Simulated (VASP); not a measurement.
Input of a VASP 6.6.1 run:

File INCAR:

```
SYSTEM = BP4
  ALGO = Normal
  EDIFF = 1E-7
  EDIFFG = -0.01
  ENCUT = 500
  GGA = PE
  GGA_COMPAT = .False.
  IBRION = 2
  ISIF = 3
  ISMEAR = 0
  LASPH = .True.
  LCHARG = .False.
  LREAL = .False.
  LWAVE = .False.
  NELM = 120
  NELMIN = 4
  NSW = 100
  PREC = Accurate
  SIGMA = 0.1
```

KPOINTS

```
k-points
0
Gamma
  10 10 10
  0 0 0
```

POSCAR

```
BP4
1.0
   -2.6198445622      2.6198445622      2.6198445622
    2.6198445622     -2.6198445622      2.6198445622
    2.6198445622      2.6198445622     -2.6198445622
B P
1 4
Direct
    0.0000000000      0.0000000000      0.0000000000
    0.4417176973      0.4417176973      0.4417176973
    0.5582823027      0.0000000000      0.0000000000
    0.0000000000      0.0000000000      0.5582823027
    0.0000000000      0.5582823027      0.0000000000
```

Potentials or basis: VASP PAW PBE potentials, release 64 (B, P).

Launch:

```bash
$ cat potpaw_PBE.64/B/POTCAR potpaw_PBE.64/P/POTCAR > POTCAR
$ mpirun -np 1 vasp_std > vasp.out
```

(1) Estimate the space group after relaxing (to 0.1 Å).

(2) Predict the band gap on the k mesh.

Results:

(1) I-43m (No. 217).

(2) zero (an odd number of electrons rules out a gap without spin polarisation).

Caveat: an odd number of electrons without spin polarisation forces a metal; a magnetic or distorted state may lie lower.

Timing: the PBE cell relaxation behind this (5 atoms in its input) took 2.1 min on one MPI rank of Intel Xeon 8481C. The host was shared with other jobs.
